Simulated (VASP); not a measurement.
A run of VASP 6.6.1:

The input INCAR:

```
SYSTEM = TiSi12N16
ALGO = Normal
EDIFF = 1E-6
ENCUT = 520
GGA = PE
GGA_COMPAT = .FALSE.
ISIF = 2
ISMEAR = -1
ISYM = -1
LASPH = .TRUE.
LCHARG = .TRUE.
LELF = .TRUE.
LREAL = Auto
LVHAR = .TRUE.
LWAVE = .FALSE.
NBANDS = 90
NELM = 120
PREC = Accurate
SIGMA = 0.01
```

The input KPOINTS:

```
explicit points
4
Reciprocal
  0.25000000   0.25000000   0.25000000 2
  0.25000000   0.25000000   0.75000000 2
  0.25000000   0.75000000   0.25000000 2
  0.25000000   0.75000000   0.75000000 2
```

POSCAR

```
TiSi12N16
1.0
    7.6633883300      0.0000000000      0.0000000000
   -3.8316941700      6.6366889800      0.0000000000
    0.0000000000      0.0000000000      5.8522780000
Si N Ti
12 16 1
Direct
    0.2321389700      0.8224569000      0.3768739300
    0.4021833300      0.2296253100      0.1291755500
    0.8273796500      0.5960856100      0.1274008500
    0.1748218500      0.4076681600      0.3774673900
    0.5906100400      0.7666664800      0.3743788800
    0.7676510500      0.1708015700      0.1275686100
    0.2299889800      0.8259887900      0.8710503800
    0.4068889100      0.2300223700      0.6243101600
    0.8227119700      0.5889283500      0.6211557400
    0.1705429000      0.4010927100      0.8713098800
    0.5958485800      0.7672351200      0.8694885400
    0.7654530200      0.1742744400      0.6218015200
    0.3325491700      0.6650677300      0.3723862200
    0.6649543600      0.3316421900      0.1269915500
    0.9705282100      0.6627147500      0.3775077100
    0.2867098600      0.9652800700      0.1268386700
    0.6748204800      0.7074041400      0.1245742900
    0.3313797800      0.3028803000      0.3806635000
    0.0323652300      0.3229791700      0.1266328100
    0.6913685100      0.0264328700      0.3769273500
    0.3328895900      0.6652928100      0.8716694500
    0.6649495200      0.3315646700      0.6262590500
    0.9652890500      0.6735429600      0.8718627400
    0.3063091800      0.9703051000      0.6216945800
    0.6660286100      0.6935663600      0.6178395000
    0.3225173200      0.2890832300      0.8742405100
    0.0271463900      0.3337437700      0.6213066600
    0.7108302900      0.0315149600      0.8718389600
   -0.0014607100     -0.0019333600     -0.0007949000
```

Potentials or basis: VASP PAW PBE potentials, release 64 (Si, N, Ti_sv).

The run is started by

```console
$ cat potpaw_PBE.64/Si/POTCAR potpaw_PBE.64/N/POTCAR potpaw_PBE.64/Ti_sv/POTCAR > POTCAR
$ mpirun -np 1 vasp_std > vasp.out
```

Hardware: 1 thread of Intel(R) Xeon(R) 6975P-C (Granite Rapids), with other jobs on the host.

Task: How long does it take, and how much memory?

Result: Wall time 2.4 min on 1 thread of Intel(R) Xeon(R) 6975P-C (Granite Rapids), on a shared host, peak memory 0.43 GiB. Counts: scf iterations 17, k points 4.
